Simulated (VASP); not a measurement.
# Ta (Fmmm) in VASP: single point with PBEsol

Aim: the single point of Ta with PBEsol.

Program: VASP 6.6.1. These are calculated values, not measurements. Logs are shortened: lines on timing, memory, paths and dates and some standing lists are left out, and cuts for length are marked.

## 1. The cell of the first run

It takes space group Fmmm (No. 69, orthorhombic). The conventional cell has a = 3.303 Å, b = 4.437 Å, c = 4.904 Å, α = 90.00°, β = 90.00°, γ = 90.00°. Within 3.6 Å of Ta (site symmetry mmm) lie 14 Ta at 2.77 to 3.31 Å.

## 2. Single point, PBEsol (strain -0.1000 x Voigt [0, 0, 0, 0, 0, 1])

INCAR

```
SYSTEM = Ta
ALGO = Fast ; EDIFF = 1E-7
ENCUT = 520 ; GGA = PS
ISIF = 2 ; ISMEAR = 0
LASPH = .TRUE. ; LCHARG = .TRUE.
LELF = .TRUE. ; LREAL = .FALSE.
LVHAR = .TRUE. ; LWAVE = .FALSE.
NBANDS = 12 ; NELM = 80
PREC = Accurate ; SIGMA = 0.15
```

KPOINTS

```
k-points
0
G
  20 20 20
  0 0 0
```

POSCAR

```
Ta
1.0
   -1.7338440000      1.7338440000      1.6512800000
    1.7338440000     -1.7338440000      1.6512800000
    1.5687160000      1.5687160000     -1.6512800000
Ta
1
Direct
    0.0000000000      0.0000000000      0.0000000000
```

Potentials or basis: VASP PAW PBE potentials, release 64 (Ta_pv).

On the command line:

```
$ cat potpaw_PBE.64/Ta_pv/POTCAR > POTCAR
$ mpirun -np 1 vasp_std > vasp.out
```

OUTCAR:

```text
SYSTEM = Ta
   EDIFF = 1E-7
   ENCUT = 520
   GGA = PS
   ISIF = 2
   ISMEAR = 0
   LASPH = .TRUE.
   LREAL = .FALSE.
   NELM = 80
   PREC = Accurate

 ion  position               nearest neighbor table
   1  0.000  0.000  0.000-

  LATTYP: Found a face centered orthorhombic cell.
 ALAT       =     3.3025600000
 B/A-ratio  =     1.3435028843
 C/A-ratio  =     1.4849242405

  Lattice vectors:

 A1 = (  -0.1651280000,   3.3025600000,   0.0000000000)
 A2 = (  -1.7338440000,   1.7338440000,   1.6512800000)
 A3 = (   1.5687160000,   1.5687160000,   1.6512800000)

Analysis of symmetry for initial positions (statically):
=====================================================================
 Subroutine PRICEL returns:
 Original cell was already a primitive cell.

 Routine SETGRP: Setting up the symmetry group for a
 face centered orthorhombic supercell.

 Subroutine GETGRP returns: Found  8 space group operations
 (whereof  8 operations were pure point group operations)
 out of a pool of  8 trial point group operations.

The static configuration has the point symmetry D_2h.

Analysis of symmetry for dynamics (positions and initial velocities):
=====================================================================
 Subroutine PRICEL returns:
 Original cell was already a primitive cell.

 Routine SETGRP: Setting up the symmetry group for a
 face centered orthorhombic supercell.

 Subroutine GETGRP returns: Found  8 space group operations
 (whereof  8 operations were pure point group operations)
 out of a pool of  8 trial point group operations.

The dynamic configuration has the point symmetry D_2h.

 Subroutine INISYM returns: Found  8 space group operations
 (whereof  8 operations are pure point group operations),
 and found     1 'primitive' translations

----------------------------------------------------------------------------------------

                                     Primitive cell

  volume of cell :      17.9653

  direct lattice vectors                    reciprocal lattice vectors
    -1.733844000  1.733844000  1.651280000     0.015177715  0.303554293  0.302795407
     1.733844000 -1.733844000  1.651280000     0.303554293  0.015177715  0.302795407
     1.568716000  1.568716000 -1.651280000     0.318732008  0.318732008  0.000000000

  length of vectors
[... 85 lines left out ...]
   NFREE  =      0    steps in history (QN), initial steepest desc. (CG)
   ISIF   =      2    stress and relaxation
   ISYM   =      2    0-nonsym 1-usesym 2-fastsym
   POTIM  = 0.5000    time-step for ionic-motion
   TEBEG  =    0.0;   TEEND  =   0.0 temperature during run
   PSTRESS=    0.0 pullay stress
   NELECT =      11.0000    total number of electrons
   NUPDOWN=      -1.0000    fix difference up-down
   EMIN   =  10.00;   EMAX   =-10.00  energy-range for DOS
   EFERMI =   0.00;   METHOD = LEGACY
   ISMEAR =     0;   SIGMA  =   0.15  broadening in eV -4-tet -1-fermi 0-gaus
   EFERMI_NEDOS =   21; number of points for ismear=-14 and -15
   IALGO  =     68    algorithm
   IMIX   =      4    mixing-type and parameters
     AMIX     =   0.40;   BMIX     =  1.00
     AMIX_MAG =   1.60;   BMIX_MAG =  1.00
  volume/ion in A,a.u.               =      17.97       121.24
  Fermi-wavevector in a.u.,A,eV,Ry     =   1.390147  2.626997 26.293374  1.932509
  Thomas-Fermi vector in A             =   2.514110
   LORBIT       =      0    0 simple, 1 ext, 2 COOP (PROOUT), +10 PAW based schemes
   GGA     = PS    functional components
   LHFCALC =     F    Hartree Fock is set to
   AEXX    =    0.0000 exact exchange contribution
   IVDW    =     0    specifies the selected vdW correction
   LEPSILON=     F    determine dielectric tensor
   LRPA    =     F    only Hartree local field effects (RPA)
 non-spin polarized calculation
 RMM-DIIS sequential band-by-band and
 Gauss-broadening in eV      SIGMA  =   0.15
  energy-cutoff  :      520.00
  volume of cell :       17.97
 maximum number of plane-waves:       499
 NGX is ok and might be reduce to    24

 number of electron      11.0000002 magnetization

 Free energy of the ion-electron system (eV)
  ---------------------------------------------------
  ext. energy  EPLUGINS =         0.00000000
  ---------------------------------------------------
  free energy    TOTEN  =       -12.51763124 eV

  energy without entropy =      -12.50201661  energy(sigma->0) =      -12.50982392

 E-fermi :   5.3417     XC(G=0): -12.7326

 val. band max:        5.3403835877   @ k =  -0.0500   0.0500   0.0500
 cond. band min:       5.3438584738   @ k =   0.3500   0.1500   0.1500
 fundamental gap:      0.0034748862
 Fermi energy:         5.3417219392

 k-point     1 :       0.0000    0.0000    0.0000
  band No.  band energies     occupation
      1     -27.8119      2.00000
      2     -27.6316      2.00000
      3     -27.5015      2.00000
      4      -2.5871      2.00000
      5       5.2658      1.52577
      6       5.7785      0.00004
      7       6.8789      0.00000
      8       9.3987      0.00000
      9       9.7315      0.00000
     10      19.4835      0.00000
     11      20.4587      0.00000
     12      21.3921      0.00000
[... 331 lines left out ...]
 k-point    24 :      -0.3500    0.0500   -0.0000
  band No.  band energies     occupation
      1     -28.5329      2.00000
      2     -28.0023      2.00000
      3     -27.5999      2.00000
      4       0.6099      2.00000
      5       4.2035      2.00000
      6       5.2841      1.41317
      7       9.1311      0.00000
      8       9.7553      0.00000
      9      10.4447      0.00000
     10      19.0310      0.00000
     11      19.9413      0.00000
     12      20.2518      0.00000

 [... further k-points ...]

------------------------ aborting loop because EDIFF is reached ----------------------------------------

  FORCE on cell =-STRESS in cart. coord.  units (eV):
  Direction    XX          YY          ZZ          XY          YZ          ZX
  --------------------------------------------------------------------------------------
  -------------------------------------------------------------------------------------
  Total       -0.3318271     -0.3318271     -0.1965623      0.6870822      0.0000000      0.0000000
  in kB      -29.5928913    -29.5928913    -17.5297542     61.2751238      0.0000000      0.0000000
  external PRESSURE =     -25.5718456 kB  Pullay stress =       0.0000000 kB

 VOLUME and BASIS-vectors are now :
 -----------------------------------------------------------------------------
  energy-cutoff  :      520.00
  volume of cell :       17.97
      direct lattice vectors                 reciprocal lattice vectors
    -1.733844000  1.733844000  1.651280000     0.015177715  0.303554293  0.302795407
     1.733844000 -1.733844000  1.651280000     0.303554293  0.015177715  0.302795407
     1.568716000  1.568716000 -1.651280000     0.318732008  0.318732008  0.000000000

 POSITION                                       TOTAL-FORCE (eV/Angst)
 -----------------------------------------------------------------------------------
      0.00000      0.00000      0.00000         0.000000      0.000000      0.000000
 -----------------------------------------------------------------------------------
    total drift:                               -0.000000      0.000000      0.000000

  FREE ENERGIE OF THE ION-ELECTRON SYSTEM (eV)
  ---------------------------------------------------
  free  energy   TOTEN  =       -12.5176312360 eV

  energy  without entropy=      -12.5020166074  energy(sigma->0) =      -12.50982392
```

It took 87 s on 1 thread of Intel Xeon 6975P-C (Granite Rapids), shared host; peak memory 0.35 GiB.

Results:

- Free energy: -12.5176 eV
- Pressure: -2.6 GPa
- Band gap on the k mesh: zero (an odd number of electrons rules out a gap without spin polarisation)

Caveat: the cell differs from its parent crystal (strain -0.1000 x Voigt [0, 0, 0, 0, 0, 1]); the PAW data sets were made with another functional, which shifts forces and pressure a little; spin-orbit coupling is left out, which moves the levels of the heavy elements.
